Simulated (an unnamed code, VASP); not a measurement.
## TiSi3O8 in VASP and in the unnamed code

```
Ti Si O
1.0
     3.05766   -3.00571    0.00000
     3.05766    3.00571    0.00000
     0.00000    0.00000    5.50391
Ti Si O
1 3 8
Direct
  0.50000 0.50000 0.00000
  0.00000 0.00000 0.74408
  0.50000 0.50000 0.50000
  0.00000 0.00000 0.25592
  0.18155 0.18155 0.00000
  0.81845 0.81845 0.00000
  0.70094 0.29906 0.73203
  0.29906 0.70094 0.73203
  0.19451 0.19451 0.50000
  0.80549 0.80549 0.50000
  0.70094 0.29906 0.26797
  0.29906 0.70094 0.26797
```

Alike in both runs: task single point; functional r2SCAN; k mesh 6 × 6 × 6; no spin polarisation.

```csv
,VASP,unnamed code
version,VASP 6.6.1,unnamed code
potentials or method,"VASP PAW PBE potentials, release 64 (Ti_sv, Si, O)","plane waves, PAW"
plane-wave cutoff (eV),520,500
occupations,"gaussian, width 0.01 eV",fixed
valence electrons in the cell,72,72
```

```tsv
	VASP	unnamed code	unnamed code less VASP
gap on the k mesh at the Fermi level (eV)	2.25	2.23	-0.022
pressure (GPa)	0.7	0.0	-0.67
rms of the force components (eV/Å)	0.024	0.000	-0.0240
```

VASP's potentials were made for PBE, not for r2SCAN.

Time and hardware:

|  | VASP | unnamed code |
| --- | --- | --- |
| wall time | not given | 4.6 s |
| run on | 1 core | 2 threads |
| processor | Intel Xeon 8259CL | AMD EPYC 7R13 (Zen 3) |
| GPUs | none | 1 NVIDIA H100 GPU |
| launch command | `mpirun -np 1 vasp_std > vasp.out` | not recorded |

Each run was timed once on a shared host, so it is rough. A run may also have computed things that aren't shown. The unnamed code was a development build.
